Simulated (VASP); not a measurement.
ZnCu, 2 atoms in the cell. The structure is orthorhombic, space group Cmmm (No. 65). The conventional cell has a = 2.976 Å, b = 4.243 Å, c = 4.141 Å, α = 90.00°, β = 90.00°, γ = 90.00°. Within 3.4 Å of Zn (site symmetry mmm) lie 8 Cu at 2.55 to 2.96 Å and 6 Zn at 2.59 to 2.98 Å. Within 3.4 Å of Cu (site symmetry mmm) lie 8 Zn at 2.55 to 2.96 Å and 6 Cu at 2.59 to 2.98 Å. 

```yaml
Program: VASP 6.6.1
Task: single point
Functional: LDA
Potentials_or_basis: VASP PAW LDA potentials, release 64 (Zn, Cu)
Cutoff: 520 eV
k_mesh: 16 × 16 × 9
Occupations: fermi-dirac, width 0.05 eV
Spin: collinear spin
Starting_moments: "[0.0, 0.3] μB"
Fixed_moment: 0.3 μB
Dipole_correction: no
Further_INCAR_settings: ALGO = Normal; EDIFF = 1e-06; NBANDS = 22
```

Potentials or basis: VASP PAW LDA potentials, release 64 (Zn, Cu).

The run is started by

```console
$ cat potpaw_LDA.64/Zn/POTCAR potpaw_LDA.64/Cu/POTCAR > POTCAR
$ mpirun -np 1 vasp_std > vasp.out
```

Hardware: 1 thread of Intel(R) Xeon(R) Platinum 8259CL CPU @ 2.50GHz (Skylake/Cascade Lake), with other jobs on the host.

Problem. Estimate the wall time of this run.

Solution. It took 5.3 min on 1 thread of Intel(R) Xeon(R) Platinum 8259CL CPU @ 2.50GHz (Skylake/Cascade Lake), with other jobs on the host, peak memory 0.4 GiB. Counts: scf iterations 12, k points 365.
